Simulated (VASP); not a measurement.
Wanted: the native input for a VASP 6.6.1 run.

```
Task                   : relaxation of cell and atoms
Functional             : LDA
Potentials or basis    : VASP PAW LDA potentials, release 64 (Hf_pv, N)
Cutoff                 : 600 eV
k mesh                 : 16 × 16 × 16
Occupations            : gaussian, width 0.1 eV
Spin                   : no spin polarisation
Dipole correction      : no
Further INCAR settings : ALGO = Normal; EDIFF = 1e-07; IBRION = 2; EDIFFG = -0.002; NSW = 100; ISIF = 3
```

The structure of HfN lies in POSCAR:

```
HfN
1.0
    0.0000000000      2.2355532002      2.2355532002
    2.2355532002      0.0000000000      2.2355532002
    2.2355532002      2.2355532002      0.0000000000
Hf N
1 1
Direct
    0.0000000000      0.0000000000      0.0000000000
    0.5000000000      0.5000000000      0.5000000000
```

The input as run:

INCAR

```
PREC = Accurate ; ENCUT = 600
EDIFF = 1E-7 ; ISMEAR = 0
SIGMA = 0.1 ; LREAL = False
LASPH = True ; NELM = 120
ALGO = Normal ; ISIF = 3
LWAVE = False ; LCHARG = False
IBRION = 2 ; NSW = 100
EDIFFG = -0.002 ; GGA_COMPAT = False
NELMIN = 4
```

KPOINTS

```
Automatic mesh
0
Gamma
  16 16 16
```

Potentials or basis: VASP PAW LDA potentials, release 64 (Hf_pv, N).

Launch:

```console
$ cat potpaw_LDA.64/Hf_pv/POTCAR potpaw_LDA.64/N/POTCAR > POTCAR
$ mpirun -np 1 vasp_std > vasp.out
```

It gave:

```
Relaxed volume                        : 11.10 Å³/atom
Relaxed cell                          : a = 3.155 Å, b = 3.155 Å, c = 3.155 Å, α = 60.00°, β = 60.00°, γ = 60.00°
Space group after relaxing (to 0.1 Å) : Fm-3m (No. 225)
Energy gained by relaxing             : 0.4 meV/atom
Ionic steps                           : 3
Pressure after relaxing               : 0.0 GPa
Band gap on the k mesh                : zero (an odd number of electrons rules out a gap without spin polarisation)
```

Caveat: spin-orbit coupling is left out, which moves the levels of the heavy elements; an odd number of electrons without spin polarisation forces a metal; a magnetic or distorted state may lie lower.

Wall time 2.2 min on 1 thread of Intel Xeon 8481C, on a shared host, peak memory 0.19 GiB.
